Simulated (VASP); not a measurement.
**Mg: electric field gradients with LDA**

Mg:

```
Mg
1.0
     0.00000    2.31158    2.24426
     2.31158    0.00000    2.24426
     2.31158    2.31158    0.00000
Mg
1
Direct
  0.00000 0.00000 0.00000
```

This cell differs from its parent crystal: equal xx and yy strain of +3 %.

| Property | Result |
| --- | --- |
| Program | VASP 6.6.1 |
| Task | electric field gradients |
| Functional | LDA |
| Potentials or basis | VASP PAW LDA potentials, release 64 (Mg) |
| Cutoff | 520 eV |
| k mesh | 16 × 16 × 16 |
| Occupations | fermi-dirac, width 0.03 eV |
| Spin | no spin polarisation |
| Dipole correction | no |
| Further INCAR settings | ALGO = Normal; EDIFF = 1e-08; NBANDS = 7 |

```yaml
Pressure: -3.4 GPa
Band_gap_on_the_k_mesh: zero (bands 1 and 2 overlap by 2.70 eV)
Largest_electric_field_gradient_by_atom: Mg +0.9 V/Å²
```

Stress tensor (GPa, compression positive):
```
-3.38  0.00  0.00
 0.00 -3.38  0.00
 0.00  0.00 -3.46
```

Levels at points of the mesh, in eV from the Fermi level:
| k point | band 1 | band 2 | band 3 | band 4 |
| --- | --- | --- | --- | --- |
| (0.00, 0.00, 0.00) | -6.72 | 11.99 | 11.99 | 12.20 |
| (0.50, 0.00, 0.00) | -1.59 | -1.32 | 10.76 | 11.20 |
| (0.50, 0.50, 0.00) | 0.06 | 1.06 | 5.86 | 6.38 |
| (0.50, 0.00, 0.50) | -0.30 | 0.61 | 6.16 | 6.75 |

Electric field gradients, principal values (V/Å²):
```csv
atom,least,middle,greatest (by size)
1 Mg,-0.447,-0.447,0.893
```

It took 26 s on 1 thread of Intel Xeon 8481C, on a shared host, peak memory 0.17 GiB.

Caveat: the cell differs from its parent crystal (equal xx and yy strain of +3 %); the cell stands under tension; without QUAD_EFG the Cq values of the log hold for a quadrupole moment of 1 mb, not for the nuclei.
